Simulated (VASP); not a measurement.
# Rb (Fm-3m) in VASP: single point with r2SCAN

Aim: the single point of Rb with r2SCAN.

Everything below comes from runs of VASP 6.6.1. Logs are shortened: lines on timing, memory, paths and dates and some standing lists are left out, and cuts for length are marked.

### 1 The cell of the first run

Symmetry: Fm-3m, No. 225, cubic system. The conventional cell has a = 7.280 Å, b = 7.280 Å, c = 7.280 Å, α = 90.00°, β = 90.00°, γ = 90.00°.

This isn't the form of Rb at room conditions, which is bcc.

### 2 Single point, r2SCAN

POSCAR reads:

```
Rb
1.0
    0.0000000000      3.6398850000      3.6398850000
    3.6398850000      0.0000000000      3.6398850000
    3.6398850000      3.6398850000      0.0000000000
Rb
1
Direct
    0.0000000000      0.0000000000      0.0000000000
```

INCAR.step1 reads:

```
SYSTEM = Rb
  ALGO = Normal
  EDIFF = 1E-5
  ENCUT = 550
  GGA = PE
  GGA_COMPAT = .FALSE.
  ISMEAR = -1
  LASPH = .TRUE.
  LCHARG = .FALSE.
  LREAL = .FALSE.
  LWAVE = .TRUE.
  NBANDS = 10
  NELM = 120
  PREC = Accurate
  SIGMA = 0.05
```

INCAR.step2 reads:

```
SYSTEM = Rb
  ALGO = Normal
  EDIFF = 1E-6
  ENCUT = 550
  GGA_COMPAT = .FALSE.
  ISIF = 2
  ISMEAR = -1
  ISTART = 1
  LASPH = .TRUE.
  LCHARG = .FALSE.
  LMIXTAU = .TRUE.
  LREAL = .FALSE.
  LWAVE = .FALSE.
  METAGGA = R2SCAN
  NBANDS = 10
  NELM = 120
  PREC = Accurate
  SIGMA = 0.05
```

KPOINTS reads:

```
k-points
0
G
  5 5 5
  0 0 0
```

Potentials or basis: VASP PAW PBE potentials, release 64 (Rb_sv).

On the command line:

```sh
> cat potpaw_PBE.64/Rb_sv/POTCAR > POTCAR
> cp INCAR.step1 INCAR
> mpirun -np 1 vasp_std > vasp.out
> cp INCAR.step2 INCAR
> mpirun -np 1 vasp_std > vasp.out
```

OUTCAR:

```text
SYSTEM = Rb
   EDIFF = 1E-6
   ENCUT = 550
   ISIF = 2
   ISMEAR = -1
   ISTART = 1
   LASPH = .TRUE.
   LREAL = .FALSE.
   METAGGA = R2SCAN
   NELM = 120
   PREC = Accurate

 ion  position               nearest neighbor table
   1  0.000  0.000  0.000-

  LATTYP: Found a face centered cubic cell.
 ALAT       =     7.2797700000

  Lattice vectors:

 A1 = (   0.0000000000,   3.6398850000,   3.6398850000)
 A2 = (   3.6398850000,   0.0000000000,   3.6398850000)
 A3 = (   3.6398850000,   3.6398850000,   0.0000000000)

Analysis of symmetry for initial positions (statically):
=====================================================================
 Subroutine PRICEL returns:
 Original cell was already a primitive cell.

 Routine SETGRP: Setting up the symmetry group for a
 face centered cubic supercell.

 Subroutine GETGRP returns: Found 48 space group operations
 (whereof 48 operations were pure point group operations)
 out of a pool of 48 trial point group operations.

The static configuration has the point symmetry O_h .

Analysis of symmetry for dynamics (positions and initial velocities):
=====================================================================
 Subroutine PRICEL returns:
 Original cell was already a primitive cell.

 Routine SETGRP: Setting up the symmetry group for a
 face centered cubic supercell.

 Subroutine GETGRP returns: Found 48 space group operations
 (whereof 48 operations were pure point group operations)
 out of a pool of 48 trial point group operations.

The dynamic configuration has the point symmetry O_h .

 Subroutine INISYM returns: Found 48 space group operations
 (whereof 48 operations are pure point group operations),
 and found     1 'primitive' translations

----------------------------------------------------------------------------------------

                                     Primitive cell

  volume of cell :      96.4479

  direct lattice vectors                    reciprocal lattice vectors
     0.000000000  3.639885000  3.639885000    -0.137366977  0.137366977  0.137366977
     3.639885000  0.000000000  3.639885000     0.137366977 -0.137366977  0.137366977
     3.639885000  3.639885000  0.000000000     0.137366977  0.137366977 -0.137366977

  length of vectors
[... 65 lines left out ...]
   EDIFF  = 0.1E-05   stopping-criterion for ELM
   LREAL  =      F    real-space projection
   EDIFFG = 0.1E-04   stopping-criterion for IOM
   NSW    =      0    number of steps for IOM
   IBRION =     -1    ionic relax: 0-MD 1-quasi-New 2-CG
   NFREE  =      0    steps in history (QN), initial steepest desc. (CG)
   ISIF   =      2    stress and relaxation
   ISYM   =      2    0-nonsym 1-usesym 2-fastsym
   POTIM  = 0.5000    time-step for ionic-motion
   TEBEG  =    0.0;   TEEND  =   0.0 temperature during run
   PSTRESS=    0.0 pullay stress
   NELECT =       9.0000    total number of electrons
   NUPDOWN=      -1.0000    fix difference up-down
   EMIN   =  10.00;   EMAX   =-10.00  energy-range for DOS
   EFERMI =   0.00;   METHOD = LEGACY
   ISMEAR =    -1;   SIGMA  =   0.05  broadening in eV -4-tet -1-fermi 0-gaus
   EFERMI_NEDOS =   21; number of points for ismear=-14 and -15
   IALGO  =     38    algorithm
   IMIX   =      4    mixing-type and parameters
     AMIX     =   0.40;   BMIX     =  1.00
     AMIX_MAG =   1.60;   BMIX_MAG =  1.00
  volume/ion in A,a.u.               =      96.45       650.86
  Fermi-wavevector in a.u.,A,eV,Ry     =   0.742548  1.403213  7.501952  0.551378
  Thomas-Fermi vector in A             =   1.837453
   LORBIT       =      0    0 simple, 1 ext, 2 COOP (PROOUT), +10 PAW based schemes
   METAGGA = R2SCAN    functional components
   LHFCALC =     F    Hartree Fock is set to
   AEXX    =    0.0000 exact exchange contribution
   IVDW    =     0    specifies the selected vdW correction
   LEPSILON=     F    determine dielectric tensor
   LRPA    =     F    only Hartree local field effects (RPA)
 non-spin polarized calculation
  energy-cutoff  :      550.00
  volume of cell :       96.45
 maximum number of plane-waves:      2842
   NGX = 19   NGY = 19   NGZ = 19

 number of electron       9.0000000 magnetization

 Free energy of the ion-electron system (eV)
  ---------------------------------------------------
  ext. energy  EPLUGINS =         0.00000000
  ---------------------------------------------------
  free energy    TOTEN  =       -13.94700358 eV

  energy without entropy =      -13.94355528  energy(sigma->0) =      -13.94527943

 E-fermi :   0.0286     XC(G=0):  -5.5850

 val. band max:        0.0126788965   @ k =   0.4000   0.4000   0.0000
 cond. band min:       0.3750581963   @ k =  -0.4000   0.2000   0.0000
 fundamental gap:      0.3623792998
 Fermi energy:         0.0286152509

 k-point     1 :       0.0000    0.0000    0.0000
  band No.  band energies     occupation
      1     -30.1643      2.00000
      2     -13.6586      2.00000
      3     -13.6586      2.00000
      4     -13.6586      2.00000
      5      -2.0813      2.00000
      6       3.8978      0.00000
      7       3.8978      0.00000
      8       3.8978      0.00000
      9       5.2998      0.00000
     10       5.2998      0.00000
[... 105 lines left out ...]
 k-point    10 :      -0.4000    0.4000    0.2000
  band No.  band energies     occupation
      1     -30.1603      2.00000
      2     -13.7188      2.00000
      3     -13.7002      2.00000
      4     -13.6825      2.00000
      5       0.4744      0.00027
      6       1.7084      0.00000
      7       1.8230      0.00000
      8       3.3271      0.00000
      9       5.2617      0.00000
     10       5.5271      0.00000

------------------------ aborting loop because EDIFF is reached ----------------------------------------

  FORCE on cell =-STRESS in cart. coord.  units (eV):
  Direction    XX          YY          ZZ          XY          YZ          ZX
  --------------------------------------------------------------------------------------
  -------------------------------------------------------------------------------------
  Total       -0.0358527     -0.0358527     -0.0358527      0.0000000      0.0000000      0.0000000
  in kB       -0.5955797     -0.5955797     -0.5955797      0.0000000      0.0000000      0.0000000
  external PRESSURE =      -0.5955797 kB  Pullay stress =       0.0000000 kB

 VOLUME and BASIS-vectors are now :
 -----------------------------------------------------------------------------
  energy-cutoff  :      550.00
  volume of cell :       96.45
      direct lattice vectors                 reciprocal lattice vectors
     0.000000000  3.639885000  3.639885000    -0.137366977  0.137366977  0.137366977
     3.639885000  0.000000000  3.639885000     0.137366977 -0.137366977  0.137366977
     3.639885000  3.639885000  0.000000000     0.137366977  0.137366977 -0.137366977

 POSITION                                       TOTAL-FORCE (eV/Angst)
 -----------------------------------------------------------------------------------
      0.00000      0.00000      0.00000        -0.000000     -0.000000     -0.000000
 -----------------------------------------------------------------------------------
    total drift:                               -0.000000     -0.000000     -0.000000

  FREE ENERGIE OF THE ION-ELECTRON SYSTEM (eV)
  ---------------------------------------------------
  free  energy   TOTEN  =       -13.9470035776 eV

  energy  without entropy=      -13.9435552815  energy(sigma->0) =      -13.94527943
```

OUTCAR.step1:

```text
SYSTEM = Rb
   EDIFF = 1E-5
   ENCUT = 550
   GGA = PE
   ISMEAR = -1
   LASPH = .TRUE.
   LREAL = .FALSE.
[... 328 lines left out ...]
 -----------------------------------------------------------------------------------
      0.00000      0.00000      0.00000        -0.000000      0.000000     -0.000000
 -----------------------------------------------------------------------------------
    total drift:                               -0.000000      0.000000     -0.000000

  FREE ENERGIE OF THE ION-ELECTRON SYSTEM (eV)
  ---------------------------------------------------
  free  energy   TOTEN  =        -0.9624238443 eV

  energy  without entropy=       -0.9588054096  energy(sigma->0) =       -0.96061463
```

Run time: 74 s. Hardware: 1 thread of Intel Xeon 8481C, shared host; peak memory 0.25 GiB.

What came out:

```yaml
Free_energy: -13.9470 eV
Pressure: -0.1 GPa
Band_gap_on_the_k_mesh: zero (an odd number of electrons rules out a gap without spin polarisation)
```

Levels at points of the mesh, in eV from the Fermi level:
```tsv
k point	band 3	band 4	band 5	band 6	band 7	band 8
(0.00, 0.00, 0.00)	-13.69	-13.69	-2.11	3.87	3.87	3.87
```

Caveat: the PAW data sets were made with another functional, which shifts forces and pressure a little.

The gap in the log of VASP goes by the Fermi energy; the results here count the filled bands.